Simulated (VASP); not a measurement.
Input of a VASP 6.6.1 run:

File INCAR:

```
SYSTEM = TmCdBr
PREC = Accurate ; ENCUT = 500
EDIFF = 1E-6 ; ISMEAR = 0
SIGMA = 0.1 ; LREAL = .False.
LASPH = .True. ; NELM = 200
ALGO = Normal ; ISIF = 2
LWAVE = .False. ; LCHARG = .False.
GGA = PE ; NBANDS = 37
GGA_COMPAT = .False. ; LMAXMIX = 6
```

File KPOINTS:

```
Automatic mesh
0
Gamma
  8 8 6
  0 0 0
```

POSCAR

```
TmCdBr
1.0
    4.9649406408      0.0000000000      0.0000000000
    0.0000000000      4.9649406408      0.0000000000
    0.0000000000      0.0000000000      7.0844397137
Tm Cd Br
2 2 2
Direct
    0.5000000000      0.5000000000      0.0000000000
    0.0000000000      0.0000000000      0.0000000000
    0.0000000000      0.5000000000      0.2772136062
    0.5000000000      0.0000000000      0.7227863938
    0.0000000000      0.5000000000      0.7039075139
    0.5000000000      0.0000000000      0.2960924861
```

Potentials or basis: VASP PAW PBE potentials, release 64 (Tm_3, Cd, Br), 4f in core.

Run with:

```console
$ cat potpaw_PBE.64/Tm_3/POTCAR potpaw_PBE.64/Cd/POTCAR potpaw_PBE.64/Br/POTCAR > POTCAR
$ mpirun -np 1 vasp_std > vasp.out
```

Q: Estimate the largest force.

A: 0.047 eV/Å.

Q: Estimate the band gap on the k mesh.

A: Zero (bands 28 and 29 overlap by 0.42 eV).

Q: Predict the pressure.

A: 0.3 GPa.

Forces in eV/Å, atoms in the order of the input:
```
Tm   0.000  0.000  0.000
Tm   0.000  0.000  0.000
Cd   0.000  0.000  0.047
Cd   0.000  0.000 -0.047
Br   0.000  0.000  0.020
Br   0.000  0.000 -0.020
```

Caveat: spin-orbit coupling is left out, which moves the levels of the heavy elements; the 4f electrons are frozen in the core, so they carry no moment and show no levels; the run has no spin polarisation. Spin polarisation is off, so any magnetic state and its effect on volume and gap are missing.

The PBE single point behind this (6 atoms in its input) needed 4.9 min on one MPI rank of Intel Xeon Platinum 8259CL (Skylake/Cascade Lake). The host was shared with other jobs.
